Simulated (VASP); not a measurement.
Cu:

```
Cu
1.0
     4.55456    0.00000    0.00000
     0.00000    4.55456    0.00000
     0.00000    0.00000    4.55456
Cu
8
Direct
  0.00000 0.00000 0.00000
  0.50000 0.50000 0.50000
  0.25000 0.00000 0.50000
  0.75000 0.00000 0.50000
  0.50000 0.25000 0.00000
  0.50000 0.75000 0.00000
  0.00000 0.50000 0.25000
  0.00000 0.50000 0.75000
```

```yaml
Program: VASP 6.6.1
Task: relaxation of cell and atoms
Functional: revPBE
Potentials_or_basis: VASP PAW PBE potentials, release 64 (Cu)
Cutoff: 600 eV
k_mesh: 6 × 6 × 6
Occupations: fermi-dirac, width 0.1 eV
Spin: no spin polarisation
```

At the start: pressure 10.0 GPa; volume 11.81 Å³/atom.

Q: Where does the relaxation end?

A: Over 6 steps the energy falls by 24.9 meV/atom and the volume is 12.67 Å³/atom (+7.3 %); space group Pm-3n (No. 223, to 0.1 Å) before and after.

The path:
```
step  energy change (eV)  largest force (eV/Å)  pressure (GPa)  volume (Å³)
   1              0.0000                0.0000            9.99        94.48
   2             -0.1570                0.0000           -3.67       104.92
   3             -0.1988                0.0000            0.45       101.35
   4             -0.1984                0.0000           -0.40       101.73
   5             -0.1988                0.0000           -0.16       101.55
   6             -0.1988                0.0000            0.04       101.38
```

Final structure:
```
Cu
1.0
     4.66287    0.00000    0.00000
     0.00000    4.66287    0.00000
     0.00000    0.00000    4.66287
Cu
8
Direct
  0.00000 0.00000 0.00000
  0.50000 0.50000 0.50000
  0.25000 0.00000 0.50000
  0.75000 0.00000 0.50000
  0.50000 0.25000 0.00000
  0.50000 0.75000 0.00000
  0.00000 0.50000 0.25000
  0.00000 0.50000 0.75000
```

Caveat: the PAW data sets were made with another functional, which shifts forces and pressure a little.

Cost: the revPBE cell relaxation behind this (8 atoms in its input) took 5.6 min of wall time on one MPI rank of Intel Xeon Platinum 8488C (Sapphire Rapids). The command was `mpirun -np 1 vasp_std > vasp.out`. The host was shared, so the time is rough.
